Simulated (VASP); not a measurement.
# SnO2 (P4_2/nmc) in VASP: relaxation of cell and atoms with PBE

Aim: the relaxation of cell and atoms of SnO2 with PBE.

Everything below comes from runs of VASP 6.6.1. Logs are shortened: lines on timing, memory, paths and dates and some standing lists are left out, and cuts for length are marked.

## 1. The cell of the first run

Symmetry: P4_2/nmc, No. 137, tetragonal system. Conventional cell: a = 3.209 Å, b = 3.209 Å, c = 4.664 Å, α = 90.00°, β = 90.00°, γ = 90.00°. Within 2.5 Å of Sn (site symmetry -4m2) lie 8 O at 1.85 to 2.14 Å. O (site symmetry 2mm) has 4 Sn at 1.85 to 2.14 Å and 6 O at 2.32 to 2.33 Å within 2.5 Å.

## 2. Relaxation of cell and atoms, PBE

File INCAR:

```
ALGO     = Normal         # electronic algorithm
EDIFF    = 1E-6           # SCF threshold, eV
EDIFFG   = -0.005         # ionic threshold
ENCUT    = 600            # plane-wave cutoff, eV
GGA      = PE             # functional
IBRION   = 2              # ionic algorithm
ISIF     = 3              # what is computed and relaxed
ISMEAR   = -1             # smearing method
LASPH    = T              # aspherical terms in the spheres
LCHARG   = F              # write CHGCAR
LREAL    = F              # projectors in reciprocal space
LWAVE    = F              # write WAVECAR
NELM     = 100            # most SCF steps
NSW      = 80             # ionic steps
PREC     = Accurate       # precision mode
SIGMA    = 0.02           # smearing width, eV
```

File KPOINTS:

```
k-points
0
Gamma
  8 8 6
```

File POSCAR:

```
SnO2
1.0
    3.2086865200      0.0000000000      0.0000000000
    0.0000000000      3.2086865200      0.0000000000
    0.0000000000      0.0000000000      4.6640784700
Sn O
2 4
Direct
    0.5000000000      0.5000000000      0.5000000000
    0.0000000000      0.0000000000      0.0000000000
    0.0000000000      0.5000000000      0.6972078800
    0.5000000000      0.0000000000      0.8027921200
    0.5000000000      0.0000000000      0.3027921200
    0.0000000000      0.5000000000      0.1972078800
```

Potentials or basis: VASP PAW PBE potentials, release 64 (Sn_d, O).

The run is started by

```console
$ cat potpaw_PBE.64/Sn_d/POTCAR potpaw_PBE.64/O/POTCAR > POTCAR
$ mpirun -np 1 vasp_std > vasp.out
```

OUTCAR:

```text
EDIFF = 1E-6
   EDIFFG = -0.005
   ENCUT = 600
   GGA = PE
   IBRION = 2
   ISIF = 3
   ISMEAR = -1
   LASPH = T
   LREAL = F
   NELM = 100
   NSW = 80
   PREC = Accurate

 ion  position               nearest neighbor table
   1  0.500  0.500  0.500-   3 1.85   5 1.85   5 1.85   3 1.85   4 2.14   4 2.14   6 2.14   6 2.14
                             2 3.25   2 3.25   2 3.25   2 3.25   2 3.25   2 3.25   2 3.25   2 3.25
   2  0.000  0.000  0.000-   4 1.85   6 1.85   6 1.85   4 1.85   3 2.14   5 2.14   3 2.14   5 2.14
                             1 3.25   1 3.25   1 3.25   1 3.25   1 3.25   1 3.25   1 3.25   1 3.25
   3  0.000  0.500  0.697-   1 1.85   1 1.85   2 2.14   2 2.14
   4  0.500  0.000  0.803-   2 1.85   2 1.85   1 2.14   1 2.14
   5  0.500  0.000  0.303-   1 1.85   1 1.85   2 2.14   2 2.14
   6  0.000  0.500  0.197-   2 1.85   2 1.85   1 2.14   1 2.14

  LATTYP: Found a simple tetragonal cell.
 ALAT       =     3.2086865200
 C/A-ratio  =     1.4535787279

  Lattice vectors:

 A1 = (   3.2086865200,   0.0000000000,   0.0000000000)
 A2 = (   0.0000000000,   3.2086865200,   0.0000000000)
 A3 = (   0.0000000000,   0.0000000000,   4.6640784700)

Analysis of symmetry for initial positions (statically):
=====================================================================
 Subroutine PRICEL returns:
 Original cell was already a primitive cell.

 Routine SETGRP: Setting up the symmetry group for a
 simple tetragonal supercell.

 Subroutine GETGRP returns: Found 16 space group operations
 (whereof  8 operations were pure point group operations)
 out of a pool of 16 trial point group operations.

The static configuration has the point symmetry D_2d.
 The point group associated with its full space group is D_4h.

Analysis of symmetry for dynamics (positions and initial velocities):
=====================================================================
 Subroutine PRICEL returns:
 Original cell was already a primitive cell.

 Routine SETGRP: Setting up the symmetry group for a
 simple tetragonal supercell.

 Subroutine GETGRP returns: Found 16 space group operations
 (whereof  8 operations were pure point group operations)
 out of a pool of 16 trial point group operations.

The dynamic configuration has the point symmetry D_2d.
 The point group associated with its full space group is D_4h.

 Subroutine INISYM returns: Found 16 space group operations
 (whereof  8 operations are pure point group operations),
 and found     1 'primitive' translations

----------------------------------------------------------------------------------------

                                     Primitive cell

  volume of cell :      48.0198

  direct lattice vectors                    reciprocal lattice vectors
     3.208686520  0.000000000  0.000000000     0.311654004  0.000000000  0.000000000
     0.000000000  3.208686520  0.000000000     0.000000000  0.311654004  0.000000000
     0.000000000  0.000000000  4.664078470     0.000000000  0.000000000  0.214404626

  length of vectors
     3.208686520  3.208686520  4.664078470     0.311654004  0.311654004  0.214404626

  position of ions in fractional coordinates (direct lattice)
     0.500000000  0.500000000  0.500000000
     0.000000000  0.000000000  0.000000000
     0.000000000  0.500000000  0.697207880
     0.500000000  0.000000000  0.802792120
     0.500000000  0.000000000  0.302792120
     0.000000000  0.500000000  0.197207880

  ion indices of the primitive-cell ions
   primitive index   ion index
                 1           1
                 2           2
                 3           3
                 4           4
                 5           5
                 6           6

----------------------------------------------------------------------------------------

 KPOINTS: k-points

Automatic generation of k-mesh.
 Grid dimensions read from file:
 generate k-points for:    8    8    6

 Generating k-lattice:

  Cartesian coordinates                     Fractional coordinates (reciprocal lattice)
     0.038956750  0.000000000  0.000000000     0.125000000  0.000000000  0.000000000
     0.000000000  0.038956750  0.000000000     0.000000000  0.125000000  0.000000000
     0.000000000  0.000000000  0.035734104     0.000000000  0.000000000  0.166666667

  Length of vectors
     0.038956750  0.038956750  0.035734104

  Shift w.r.t. Gamma in fractional coordinates (k-lattice)
     0.000000000  0.000000000  0.000000000

 Subroutine IBZKPT returns following result:
 ===========================================

 Found     60 irreducible k-points:

 Following reciprocal coordinates:
            Coordinates               Weight
  0.000000  0.000000  0.000000      1.000000
  0.125000  0.000000  0.000000      4.000000
  0.250000  0.000000  0.000000      4.000000
  0.375000  0.000000  0.000000      4.000000
  0.500000  0.000000  0.000000      2.000000
  0.125000  0.125000  0.000000      4.000000
[... 16 lines left out ...]
  0.375000  0.125000  0.166667     16.000000
  0.500000  0.125000  0.166667      8.000000
 [... further k-points ...]
   k-points           NKPTS =     60   k-points in BZ     NKDIM =     60   number of bands    NBANDS=     31
   number of dos      NEDOS =    301   number of ions     NIONS =      6
   total plane-waves  NPLWV =  31360
   dimension x,y,z NGX =    28 NGY =   28 NGZ =   40
   dimension x,y,z NGXF=    56 NGYF=   56 NGZF=   80
   ions per type =               2   4
   NGX,Y,Z   is equivalent  to a cutoff of  14.51, 14.51, 14.26 a.u.
   NGXF,Y,Z  is equivalent  to a cutoff of  29.01, 29.01, 28.52 a.u.
 SYSTEM =  unknown system
   PREC   = accura    normal or accurate (medium, high low for compatibility)
   ISTART =      0    job   : 0-new  1-cont  2-samecut
   ICHARG =      2    charge: 1-file 2-atom 10-const
   ISPIN  =      1    spin polarized calculation?
   LNONCOLLINEAR =      F non collinear calculations
   LSORBIT =      F    spin-orbit coupling
   LASPH  =      T    aspherical Exc in radial PAW
   ENCUT  =  600.0 eV  44.10 Ry    6.64 a.u.   6.41  6.41  9.32*2*pi/ulx,y,z
   NELM   =    100;   NELMIN=  2; NELMDL= -5     # of ELM steps
   EDIFF  = 0.1E-05   stopping-criterion for ELM
   LREAL  =      F    real-space projection
   EDIFFG = -.5E-02   stopping-criterion for IOM
   NSW    =     80    number of steps for IOM
   IBRION =      2    ionic relax: 0-MD 1-quasi-New 2-CG
   NFREE  =      1    steps in history (QN), initial steepest desc. (CG)
   ISIF   =      3    stress and relaxation
   ISYM   =      2    0-nonsym 1-usesym 2-fastsym
   POTIM  = 0.5000    time-step for ionic-motion
   TEBEG  =    0.0;   TEEND  =   0.0 temperature during run
   PSTRESS=    0.0 pullay stress
   NELECT =      52.0000    total number of electrons
   NUPDOWN=      -1.0000    fix difference up-down
   EMIN   =  10.00;   EMAX   =-10.00  energy-range for DOS
   EFERMI =   0.00;   METHOD = LEGACY
   ISMEAR =    -1;   SIGMA  =   0.02  broadening in eV -4-tet -1-fermi 0-gaus
   EFERMI_NEDOS =   21; number of points for ismear=-14 and -15
   IALGO  =     38    algorithm
   IMIX   =      4    mixing-type and parameters
     AMIX     =   0.40;   BMIX     =  1.00
     AMIX_MAG =   1.60;   BMIX_MAG =  1.00
  volume/ion in A,a.u.               =       8.00        54.01
  Fermi-wavevector in a.u.,A,eV,Ry     =   1.681135  3.176884 38.452967  2.826213
  Thomas-Fermi vector in A             =   2.764745
   LORBIT       =      0    0 simple, 1 ext, 2 COOP (PROOUT), +10 PAW based schemes
   GGA     = PE    functional components
   LHFCALC =     F    Hartree Fock is set to
   AEXX    =    0.0000 exact exchange contribution
   IVDW    =     0    specifies the selected vdW correction
   LEPSILON=     F    determine dielectric tensor
   LRPA    =     F    only Hartree local field effects (RPA)
 conjugate gradient relaxation of ions
 non-spin polarized calculation
  energy-cutoff  :      600.00
  volume of cell :       48.02
 maximum number of plane-waves:      1621
 NGX is ok and might be reduce to    28

--------------------------------------- Ionic step        1  -------------------------------------------

 number of electron      51.9999983 magnetization

 Free energy of the ion-electron system (eV)
  ---------------------------------------------------
  ext. energy  EPLUGINS =         0.00000000
  ---------------------------------------------------
  free energy    TOTEN  =       -28.46566285 eV

  energy without entropy =      -28.46566285  energy(sigma->0) =      -28.46566285

 E-fermi :  12.9843     XC(G=0): -13.6942

 val. band max:       12.4970753360   @ k =   0.5000   0.5000   0.0000
 cond. band min:      17.1988589987   @ k =   0.0000   0.0000   0.0000
 fundamental gap:      4.7017836627
 Fermi energy:        12.9843144758

 k-point     1 :       0.0000    0.0000    0.0000
  band No.  band energies     occupation
      1     -10.1505      2.00000
      2      -9.7300      2.00000
      3      -8.8741      2.00000
      4      -7.7549      2.00000
      5      -7.7370      2.00000
      6      -7.7370      2.00000
[... 1745 lines left out ...]
  FREE ENERGIE OF THE ION-ELECTRON SYSTEM (eV)
  ---------------------------------------------------
  free  energy   TOTEN  =       -35.8898138615 eV

  energy  without entropy=      -35.8897573772  energy(sigma->0) =      -35.88978562

[... ionic steps 4 to 18 ...]

--------------------------------------- Ionic step       19  -------------------------------------------

 number of electron      52.0000012 magnetization

------------------------ aborting loop because EDIFF is reached ----------------------------------------

  FORCE on cell =-STRESS in cart. coord.  units (eV):
  Direction    XX          YY          ZZ          XY          YZ          ZX
  --------------------------------------------------------------------------------------
  -------------------------------------------------------------------------------------
  Total       -0.0003173     -0.0003173      0.0864478      0.0000000      0.0000000      0.0000000
  in kB       -0.0071754     -0.0071754      1.9552096      0.0000000      0.0000000      0.0000000
  external PRESSURE =       0.6469529 kB  Pullay stress =       0.0000000 kB
[... 65 lines left out ...]
  energy  without entropy=      -36.3051966850  energy(sigma->0) =      -36.30519669

--------------------------------------- Ionic step       21  -------------------------------------------

 number of electron      52.0000010 magnetization

 Free energy of the ion-electron system (eV)
  ---------------------------------------------------
  ext. energy  EPLUGINS =         0.00000000
  ---------------------------------------------------
  free energy    TOTEN  =       -36.30519248 eV

  energy without entropy =      -36.30519248  energy(sigma->0) =      -36.30519248

 E-fermi :   6.6191     XC(G=0): -11.4465

 val. band max:        6.2251789181   @ k =   0.5000   0.5000   0.0000
 cond. band min:       6.9828500742   @ k =   0.0000   0.0000   0.0000
 fundamental gap:      0.7576711561
 Fermi energy:         6.6190796271

 k-point     1 :       0.0000    0.0000    0.0000
  band No.  band energies     occupation
      1     -14.4114      2.00000
      2     -14.1775      2.00000
      3     -13.8265      2.00000
      4     -13.8089      2.00000
      5     -13.8089      2.00000
      6     -13.7501      2.00000
[... 840 lines left out ...]
  FREE ENERGIE OF THE ION-ELECTRON SYSTEM (eV)
  ---------------------------------------------------
  free  energy   TOTEN  =       -36.3051924817 eV

  energy  without entropy=      -36.3051924816  energy(sigma->0) =      -36.30519248

 reached required accuracy - stopping structural energy minimisation
```

Run time: 15 min. Hardware: 1 thread of AMD EPYC 9R45 (Zen 5), shared host; peak memory 0.21 GiB.

What came out:

| Quantity | Value |
| --- | --- |
| Free energy | -36.3052 eV |
| Relaxed volume | 11.82 Å³/atom |
| Relaxed cell | a = 3.597 Å, b = 3.597 Å, c = 5.479 Å, α = 90.00°, β = 90.00°, γ = 90.00° |
| Space group after relaxing (to 0.1 Å) | P4_2/nmc (No. 137) |
| Pressure after relaxing | 0.0 GPa |
| Band gap on the k mesh | 0.76 eV (least direct gap 0.82 eV) |

Stress tensor (GPa, compression positive):
```
-0.06  0.00  0.00
 0.00 -0.06  0.00
 0.00  0.00  0.03
```

Final structure:
```xyz
6
Lattice="3.5973 0.0000 0.0000 0.0000 3.5973 0.0000 0.0000 0.0000 5.4788" Properties=species:S:1:pos:R:3 pbc="T T T"
Sn    1.7987    1.7987    2.7394
Sn    0.0000    0.0000    0.0000
O     0.0000    1.7987    3.7248
O     1.7987    0.0000    4.4934
O     1.7987    0.0000    1.7540
O     0.0000    1.7987    0.9854
```

Caveat: the volume moved by over 15 % at a fixed basis, so the end points are rough; semilocal functionals underestimate gaps, and a narrow one can read as zero; spin-orbit coupling is left out, which moves the levels of the heavy elements. A k mesh can miss the band edges.
